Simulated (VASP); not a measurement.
Wanted: the native input for a VASP 6.6.1 run.

| Quantity | Value |
| --- | --- |
| Task | relaxation of the atoms |
| Functional | PBE |
| Dispersion | D3(BJ) |
| Potentials or basis | VASP PAW PBE potentials, release 64 (Zn, S) |
| Cutoff | 520 eV |
| k mesh | 2 × 3 × 1 |
| Occupations | gaussian, width 0.05 eV |
| Spin | no spin polarisation |
| Dipole correction | yes |
| Atoms held fixed (from 0) | [0, 1, 2, 3, 8, 9, 10, 11] |
| Further INCAR settings | LREAL = Auto; ALGO = Normal; EDIFF = 1e-06; IBRION = 2; EDIFFG = -0.03; NSW = 90 |

The structure of ZnS lies in POSCAR:

```
ZnS
1.0
    7.5878855742      0.0000000000      0.0000000000
    0.0000000000      6.2354893669      0.0000000000
    0.0000000000      0.0000000000     20.3808677788
Zn S
8 8
Selective dynamics
Direct
    0.5000000000      0.9943873708      0.3925249939  F F F
    0.0000000000      0.9943873708      0.3925249939  F F F
    0.7500000000      0.4943873708      0.4462624969  F F F
    0.2500000000      0.4943873708      0.4462624969  F F F
    0.7500000000      0.9943873708      0.5537375031  T T T
    0.2500000000      0.9943873708      0.5537375031  T T T
    0.0000000000      0.4943873708      0.6074750061  T T T
    0.5000000000      0.4943873708      0.6074750061  T T T
    0.5000000000      0.6206126292      0.3925249939  F F F
    0.0000000000      0.6206126292      0.3925249939  F F F
    0.7500000000      0.1206126292      0.4462624969  F F F
    0.2500000000      0.1206126292      0.4462624969  F F F
    0.7500000000      0.6206126292      0.5537375031  T T T
    0.2500000000      0.6206126292      0.5537375031  T T T
    0.0000000000      0.1206126292      0.6074750061  T T T
    0.5000000000      0.1206126292      0.6074750061  T T T
```

One way to write it, as run:

INCAR

```
SYSTEM = ZnS
PREC = Accurate ; ENCUT = 520
EDIFF = 1E-6 ; ISMEAR = 0
SIGMA = 0.05 ; LREAL = Auto
LASPH = .True. ; NELM = 100
ALGO = Normal ; ISIF = 2
LWAVE = .False. ; LCHARG = .False.
LDIPOL = .True. ; IDIPOL = 3
DIPOL = 0.5 0.5 0.500 ; GGA = PE
IVDW = 12 ; IBRION = 2
NSW = 90 ; EDIFFG = -0.03
LUSENCCL = .False.
```

KPOINTS

```
Automatic mesh
0
Gamma
  2 3 1
  0 0 0
```

Potentials or basis: VASP PAW PBE potentials, release 64 (Zn, S).

Launch:

```bash
$ cat potpaw_PBE.64/Zn/POTCAR potpaw_PBE.64/S/POTCAR > POTCAR
$ mpirun -np 1 vasp_std > vasp.out
```

Results of the run:

```yaml
Energy_gained_by_relaxing: 59.2 meV/atom
Ionic_steps: 28
Band_gap_on_the_k_mesh: 1.66 eV
Dispersion_energy_per_atom: -0.217 eV
```

Run time: 31 min on 1 × NVIDIA H100 80GB with 1 thread of AMD EPYC 7R13 Processor (Zen 3) (shared host), peak memory 1.8 GiB.
